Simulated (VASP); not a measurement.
Write the native input for VASP 6.6.1 that does the following.

| Quantity | Value |
| --- | --- |
| Task | single point |
| Functional | PBEsol |
| Dispersion | D3(BJ) |
| Potentials or basis | VASP PAW PBE potentials, release 64 (S, Mo_sv) |
| Cutoff | 400 eV |
| k mesh | 12 × 12 × 1 |
| Occupations | gaussian, width 0.04 eV |
| Spin | no spin polarisation |
| Dipole correction | yes |
| Further INCAR settings | ALGO = Normal; EDIFF = 1e-06; NBANDS = 20; NELMDL = -8 |

The structure of MoS2 lies in POSCAR:

```
MoS2
1.0
    3.1491125346      0.0000000000      0.0000000000
   -1.5745562673      2.7272114543      0.0000000000
    0.0000000000      0.0000000000     24.5200000000
S Mo
2 1
Direct
    0.6666666667      0.3333333333      0.3023124703
    0.6666666667      0.3333333333      0.4288222332
    0.3333333333      0.6666666667      0.3656268864
```

The input as run:

INCAR

```
SYSTEM = MoS2
ALGO = Normal
DIPOL = 0.5 0.5 0.366
EDIFF = 1E-6
ENCUT = 400
GGA = PS
GGA_COMPAT = .FALSE.
IDIPOL = 3
ISIF = 2
ISMEAR = 0
IVDW = 12
LASPH = .TRUE.
LCHARG = .TRUE.
LDIPOL = .TRUE.
LELF = .TRUE.
LREAL = .FALSE.
LVACPOTAV = .TRUE.
LVHAR = .TRUE.
LWAVE = .FALSE.
NBANDS = 20
NELM = 120
NELMDL = -8
PREC = Accurate
SIGMA = 0.04
```

KPOINTS

```
k-points
0
G
  12 12 1
  0 0 0
```

Potentials or basis: VASP PAW PBE potentials, release 64 (S, Mo_sv).

Command:

```bash
$ cat potpaw_PBE.64/S/POTCAR potpaw_PBE.64/Mo_sv/POTCAR > POTCAR
$ mpirun -np 1 vasp_std > vasp.out
```

Results of the run:

```yaml
Largest_force: 0.061 eV/Å
Band_gap_on_the_k_mesh: 1.77 eV
Dispersion_energy_per_atom: -0.245 eV
```

Caveat: the PAW data sets were made with another functional, which shifts forces and pressure a little.

Run time: 2.3 min on 1 thread of Intel Xeon 8259CL, with other jobs on the host, peak memory 0.29 GiB.
